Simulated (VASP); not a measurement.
# BeH2 (P4/mmm) in VASP: relaxation of cell and atoms with PBE

Aim: the relaxation of cell and atoms of BeH2 with PBE.

All numbers are computed with VASP 6.6.1; they aren't measurements. Logs are shortened: lines on timing, memory, paths and dates and some standing lists are left out, and cuts for length are marked.

**1. The cell of the first run**

It takes space group P4/mmm (No. 123, tetragonal). Conventional cell: a = 2.193 Å, b = 2.193 Å, c = 4.189 Å, α = 90.00°, β = 90.00°, γ = 90.00°. Be (site symmetry 4/mmm) has 8 H at 1.92 Å and 4 Be at 2.19 Å within 2.5 Å. Within 2.5 Å of H (site symmetry 4mm) lie 4 Be at 1.92 Å and 6 H at 1.93 to 2.26 Å.

The cell was generated, and may not be a known phase.

**2. Relaxation of cell and atoms, PBE**

INCAR reads:

```
SYSTEM = BeH2
PREC = Accurate
ENCUT = 600
EDIFF = 1E-7
ISMEAR = 0
SIGMA = 0.15
LREAL = .False.
LASPH = .True.
NELM = 120
ALGO = Normal
ISIF = 3
LWAVE = .False.
LCHARG = .False.
GGA = PE
IBRION = 2
NSW = 36
EDIFFG = -0.08
GGA_COMPAT = .False.
NELMIN = 4
```

KPOINTS reads:

```
regular mesh
0
Gamma
  6 6 3
  0 0 0
```

POSCAR reads:

```
BeH2
1.0
    2.1927007500      0.0000000000      0.0000000000
    0.0000000000      2.1927007500      0.0000000000
    0.0000000000      0.0000000000      4.1893326700
Be H
1 2
Direct
    0.0000000000      0.0000000000      0.0000000000
    0.5000000000      0.5000000000      0.2700000100
    0.5000000000      0.5000000000      0.7299999900
```

Potentials or basis: VASP PAW PBE potentials, release 64 (Be, H).

Command:

```bash
> cat potpaw_PBE.64/Be/POTCAR potpaw_PBE.64/H/POTCAR > POTCAR
> mpirun -np 1 vasp_std > vasp.out
```

OUTCAR:

```text
SYSTEM = BeH2
   PREC = Accurate
   ENCUT = 600
   EDIFF = 1E-7
   ISMEAR = 0
   LREAL = .False.
   LASPH = .True.
   NELM = 120
   ISIF = 3
   GGA = PE
   IBRION = 2
   NSW = 36
   EDIFFG = -0.08
   NELMIN = 4

 ion  position               nearest neighbor table
   1  0.000  0.000  0.000-
   2  0.500  0.500  0.270-
   3  0.500  0.500  0.730-

  LATTYP: Found a simple tetragonal cell.
 ALAT       =     2.1927007500
 C/A-ratio  =     1.9105811270

  Lattice vectors:

 A1 = (   2.1927007500,   0.0000000000,   0.0000000000)
 A2 = (   0.0000000000,   2.1927007500,   0.0000000000)
 A3 = (   0.0000000000,   0.0000000000,   4.1893326700)

Analysis of symmetry for initial positions (statically):
=====================================================================
 Subroutine PRICEL returns:
 Original cell was already a primitive cell.

 Routine SETGRP: Setting up the symmetry group for a
 simple tetragonal supercell.

 Subroutine GETGRP returns: Found 16 space group operations
 (whereof 16 operations were pure point group operations)
 out of a pool of 16 trial point group operations.

The static configuration has the point symmetry D_4h.

Analysis of symmetry for dynamics (positions and initial velocities):
=====================================================================
 Subroutine PRICEL returns:
 Original cell was already a primitive cell.

 Routine SETGRP: Setting up the symmetry group for a
 simple tetragonal supercell.

 Subroutine GETGRP returns: Found 16 space group operations
 (whereof 16 operations were pure point group operations)
 out of a pool of 16 trial point group operations.

The dynamic configuration has the point symmetry D_4h.

 Subroutine INISYM returns: Found 16 space group operations
 (whereof 16 operations are pure point group operations),
 and found     1 'primitive' translations

----------------------------------------------------------------------------------------

                                     Primitive cell

  volume of cell :      20.1420

  direct lattice vectors                    reciprocal lattice vectors
     2.192700750  0.000000000  0.000000000     0.456058584  0.000000000  0.000000000
     0.000000000  2.192700750  0.000000000     0.000000000  0.456058584  0.000000000
     0.000000000  0.000000000  4.189332670     0.000000000  0.000000000  0.238701502

  length of vectors
     2.192700750  2.192700750  4.189332670     0.456058584  0.456058584  0.238701502

  position of ions in fractional coordinates (direct lattice)
     0.000000000  0.000000000  0.000000000
     0.500000000  0.500000000  0.270000010
     0.500000000  0.500000000  0.729999990

  ion indices of the primitive-cell ions
   primitive index   ion index
                 1           1
                 2           2
                 3           3

----------------------------------------------------------------------------------------

 KPOINTS: regular mesh

Automatic generation of k-mesh.
 Grid dimensions read from file:
 generate k-points for:    6    6    3

 Generating k-lattice:

  Cartesian coordinates                     Fractional coordinates (reciprocal lattice)
     0.076009764  0.000000000  0.000000000     0.166666667  0.000000000  0.000000000
     0.000000000  0.076009764  0.000000000     0.000000000  0.166666667  0.000000000
     0.000000000  0.000000000  0.079567167     0.000000000  0.000000000  0.333333333

  Length of vectors
     0.076009764  0.076009764  0.079567167

  Shift w.r.t. Gamma in fractional coordinates (k-lattice)
     0.000000000  0.000000000  0.000000000

 Subroutine IBZKPT returns following result:
 ===========================================

 Found     20 irreducible k-points:

 Following reciprocal coordinates:
            Coordinates               Weight
  0.000000  0.000000  0.000000      1.000000
  0.166667  0.000000  0.000000      4.000000
  0.333333  0.000000  0.000000      4.000000
  0.500000  0.000000  0.000000      2.000000
  0.166667  0.166667  0.000000      4.000000
  0.333333  0.166667  0.000000      8.000000
[... 12 lines left out ...]
  0.500000  0.333333  0.333333      8.000000
  0.500000  0.500000  0.333333      2.000000
   k-points           NKPTS =     20   k-points in BZ     NKDIM =     20   number of bands    NBANDS=      6
   number of dos      NEDOS =    301   number of ions     NIONS =      3
   total plane-waves  NPLWV =  11664
   dimension x,y,z NGX =    18 NGY =   18 NGZ =   36
   dimension x,y,z NGXF=    36 NGYF=   36 NGZF=   72
   ions per type =               1   2
   NGX,Y,Z   is equivalent  to a cutoff of  13.65, 13.65, 14.29 a.u.
   NGXF,Y,Z  is equivalent  to a cutoff of  27.29, 27.29, 28.57 a.u.
 SYSTEM =  BeH2
   PREC   = accura    normal or accurate (medium, high low for compatibility)
   ISTART =      0    job   : 0-new  1-cont  2-samecut
   ICHARG =      2    charge: 1-file 2-atom 10-const
   ISPIN  =      1    spin polarized calculation?
   LNONCOLLINEAR =      F non collinear calculations
   LSORBIT =      F    spin-orbit coupling
   LASPH  =      T    aspherical Exc in radial PAW
   ENCUT  =  600.0 eV  44.10 Ry    6.64 a.u.   4.38  4.38  8.37*2*pi/ulx,y,z
   NELM   =    120;   NELMIN=  4; NELMDL= -5     # of ELM steps
   EDIFF  = 0.1E-06   stopping-criterion for ELM
   LREAL  =      F    real-space projection
   EDIFFG = -.8E-01   stopping-criterion for IOM
   NSW    =     36    number of steps for IOM
   IBRION =      2    ionic relax: 0-MD 1-quasi-New 2-CG
   NFREE  =      1    steps in history (QN), initial steepest desc. (CG)
   ISIF   =      3    stress and relaxation
   ISYM   =      2    0-nonsym 1-usesym 2-fastsym
   POTIM  = 0.5000    time-step for ionic-motion
   TEBEG  =    0.0;   TEEND  =   0.0 temperature during run
   PSTRESS=    0.0 pullay stress
   NELECT =       4.0000    total number of electrons
   NUPDOWN=      -1.0000    fix difference up-down
   EMIN   =  10.00;   EMAX   =-10.00  energy-range for DOS
   EFERMI =   0.00;   METHOD = LEGACY
   ISMEAR =     0;   SIGMA  =   0.15  broadening in eV -4-tet -1-fermi 0-gaus
   EFERMI_NEDOS =   21; number of points for ismear=-14 and -15
   IALGO  =     38    algorithm
   IMIX   =      4    mixing-type and parameters
     AMIX     =   0.40;   BMIX     =  1.00
     AMIX_MAG =   1.60;   BMIX_MAG =  1.00
  volume/ion in A,a.u.               =       6.71        45.31
  Fermi-wavevector in a.u.,A,eV,Ry     =   0.955125  1.804925 12.412107  0.912264
  Thomas-Fermi vector in A             =   2.083934
   LORBIT       =      0    0 simple, 1 ext, 2 COOP (PROOUT), +10 PAW based schemes
   GGA     = PE    functional components
   LHFCALC =     F    Hartree Fock is set to
   AEXX    =    0.0000 exact exchange contribution
   IVDW    =     0    specifies the selected vdW correction
   LEPSILON=     F    determine dielectric tensor
   LRPA    =     F    only Hartree local field effects (RPA)
 conjugate gradient relaxation of ions
 non-spin polarized calculation
 Gauss-broadening in eV      SIGMA  =   0.15
  energy-cutoff  :      600.00
  volume of cell :       20.14
 maximum number of plane-waves:       688
 NGX is ok and might be reduce to    18
   NGX =  9   NGY =  9   NGZ = 17

--------------------------------------- Ionic step        1  -------------------------------------------

 number of electron       4.0000000 magnetization

 Free energy of the ion-electron system (eV)
  ---------------------------------------------------
  ext. energy  EPLUGINS =         0.00000000
  ---------------------------------------------------
  free energy    TOTEN  =        -8.38128842 eV

  energy without entropy =       -8.36938786  energy(sigma->0) =       -8.37533814

------------------------ aborting loop because EDIFF is reached ----------------------------------------

  FORCE on cell =-STRESS in cart. coord.  units (eV):
  Direction    XX          YY          ZZ          XY          YZ          ZX
  --------------------------------------------------------------------------------------
  -------------------------------------------------------------------------------------
  Total       -0.6334408     -0.6334408     -2.0346946      0.0000000      0.0000000      0.0000000
  in kB      -50.3863677    -50.3863677   -161.8475936      0.0000000      0.0000000      0.0000000
  external PRESSURE =     -87.5401097 kB  Pullay stress =       0.0000000 kB

 VOLUME and BASIS-vectors are now :
 -----------------------------------------------------------------------------
  energy-cutoff  :      600.00
  volume of cell :       20.14
      direct lattice vectors                 reciprocal lattice vectors
     2.192700750  0.000000000  0.000000000     0.456058584  0.000000000  0.000000000
     0.000000000  2.192700750  0.000000000     0.000000000  0.456058584  0.000000000
     0.000000000  0.000000000  4.189332670     0.000000000  0.000000000  0.238701502

 POSITION                                       TOTAL-FORCE (eV/Angst)
 -----------------------------------------------------------------------------------
      0.00000      0.00000      0.00000         0.000000      0.000000      0.000000
      1.09635      1.09635      1.13112         0.000000      0.000000     -0.820738
      1.09635      1.09635      3.05821         0.000000      0.000000      0.820738
 -----------------------------------------------------------------------------------
    total drift:                                0.000000      0.000000      0.000000

  FREE ENERGIE OF THE ION-ELECTRON SYSTEM (eV)
  ---------------------------------------------------
  free  energy   TOTEN  =        -8.3812884161 eV

  energy  without entropy=       -8.3693878625  energy(sigma->0) =       -8.37533814

--------------------------------------- Ionic step        2  -------------------------------------------

 number of electron       3.9999999 magnetization

 E-fermi :   3.0714     XC(G=0):  -9.3042

 val. band max:        2.9931988154   @ k =   0.3333   0.3333   0.0000
 cond. band min:       3.1573839448   @ k =   0.5000   0.3333   0.3333
 fundamental gap:      0.1641851294
 Fermi energy:         3.0713862384

 k-point     1 :       0.0000    0.0000    0.0000
  band No.  band energies     occupation
      1      -8.9270      2.00000
      2      -3.1648      2.00000
      3       4.2017      0.00000
      4      16.4245      0.00000
      5      16.4245      0.00000
      6      18.3196      0.00000

 k-point     2 :       0.1667    0.0000    0.0000
  band No.  band energies     occupation
      1      -8.2499      2.00000
      2      -2.3476      2.00000
      3       4.8222      0.00000
      4      11.0222      0.00000
      5      16.0131      0.00000
      6      17.1289      0.00000
[... 182 lines left out ...]
 POSITION                                       TOTAL-FORCE (eV/Angst)
 -----------------------------------------------------------------------------------
      0.00000      0.00000      0.00000        -0.000000     -0.000000      0.000000
      1.08518      1.08518      1.05581         0.000000      0.000000     -0.469245
      1.08518      1.08518      2.99645        -0.000000      0.000000      0.469245
 -----------------------------------------------------------------------------------
    total drift:                                0.000000      0.000000      0.000000

  FREE ENERGIE OF THE ION-ELECTRON SYSTEM (eV)
  ---------------------------------------------------
  free  energy   TOTEN  =        -8.4917340521 eV

  energy  without entropy=       -8.4824443252  energy(sigma->0) =       -8.48708919

--------------------------------------- Ionic step        3  -------------------------------------------

 number of electron       3.9999999 magnetization

 Free energy of the ion-electron system (eV)
  ---------------------------------------------------
  ext. energy  EPLUGINS =         0.00000000
  ---------------------------------------------------
  free energy    TOTEN  =        -8.53111985 eV

  energy without entropy =       -8.52236353  energy(sigma->0) =       -8.52674169

 E-fermi :   3.4634     XC(G=0):  -9.4714

 val. band max:        3.4539688859   @ k =   0.5000   0.3333   0.0000
 cond. band min:       3.6140262079   @ k =   0.5000   0.3333   0.3333
 fundamental gap:      0.1600573220
 Fermi energy:         3.4634004475

 k-point     1 :       0.0000    0.0000    0.0000
  band No.  band energies     occupation
      1      -9.0698      2.00000
      2      -2.8548      2.00000
      3       5.0546      0.00000
      4      16.9517      0.00000
      5      16.9517      0.00000
      6      19.6897      0.00000

 k-point     2 :       0.1667    0.0000    0.0000
  band No.  band energies     occupation
      1      -8.3900      2.00000
      2      -2.0189      2.00000
      3       5.6768      0.00000
      4      11.4360      0.00000
      5      17.0110      0.00000
      6      17.6826      0.00000
[... 182 lines left out ...]
 POSITION                                       TOTAL-FORCE (eV/Angst)
 -----------------------------------------------------------------------------------
      0.00000      0.00000      0.00000        -0.000000     -0.000000     -0.000000
      1.07417      1.07417      0.98288         0.000000     -0.000000     -0.055027
      1.07417      1.07417      2.93427        -0.000000      0.000000      0.055027
 -----------------------------------------------------------------------------------
    total drift:                                0.000000      0.000000      0.000000

  FREE ENERGIE OF THE ION-ELECTRON SYSTEM (eV)
  ---------------------------------------------------
  free  energy   TOTEN  =        -8.5311198495 eV

  energy  without entropy=       -8.5223635323  energy(sigma->0) =       -8.52674169

 reached required accuracy - stopping structural energy minimisation
```

Run time: 8.4 s. Hardware: 1 thread of Intel Xeon 8481C, shared host; peak memory 0.13 GiB.

What came out:

| Quantity | Value |
| --- | --- |
| Free energy | -8.5311 eV |
| Relaxed volume | 6.03 Å³/atom |
| Relaxed cell | a = 2.148 Å, b = 2.148 Å, c = 3.917 Å, α = 90.00°, β = 90.00°, γ = 90.00° |
| Space group after relaxing (to 0.1 Å) | P4/mmm (No. 123) |
| Energy gained by relaxing | 49.9 meV/atom |
| Ionic steps | 3 |
| Pressure after relaxing | -0.5 GPa |
| Largest force after relaxing | 0.055 eV/Å |
| Band gap on the k mesh | zero (bands 2 and 3 overlap by 1.33 eV) |

Forces on the atoms (eV/Å):
```
Be   0.000  0.000  0.000
H    0.000  0.000 -0.055
H    0.000  0.000  0.055
```

The path:
| step | energy change (eV) | largest force (eV/Å) | pressure (GPa) | volume (Å³) |
| --- | --- | --- | --- | --- |
| 1 | 0.0000 | 0.8207 | -8.75 | 20.14 |
| 2 | -0.1104 | 0.4692 | -5.01 | 19.09 |
| 3 | -0.1498 | 0.0550 | -0.53 | 18.08 |

Final structure:
```
Be H
1.0
     2.14835    0.00000    0.00000
     0.00000    2.14835    0.00000
     0.00000    0.00000    3.91715
Be H
1 2
Direct
  0.00000 0.00000 0.00000
  0.50000 0.50000 0.25092
  0.50000 0.50000 0.74908
```

Levels at points of the mesh, in eV from the Fermi level:
```tsv
k point	band 1	band 2	band 3	band 4	band 5
(0.00, 0.00, 0.00)	-12.53	-6.32	1.59	13.49	13.49
(0.50, 0.00, 0.00)	-8.47	-1.28	-0.43	3.62	5.75
(0.50, 0.50, 0.00)	-2.07	0.50	0.50	3.51	9.00
```

Caveat: the k points lie up to 0.53 Å⁻¹ apart in the final cell, too coarse for converged energies and pressures of a metal; the relaxation stopped at a loose force limit of 0.08 eV/Å, so its end isn't a converged minimum.

The gap in the log of VASP goes by the Fermi energy; the results here count the filled bands.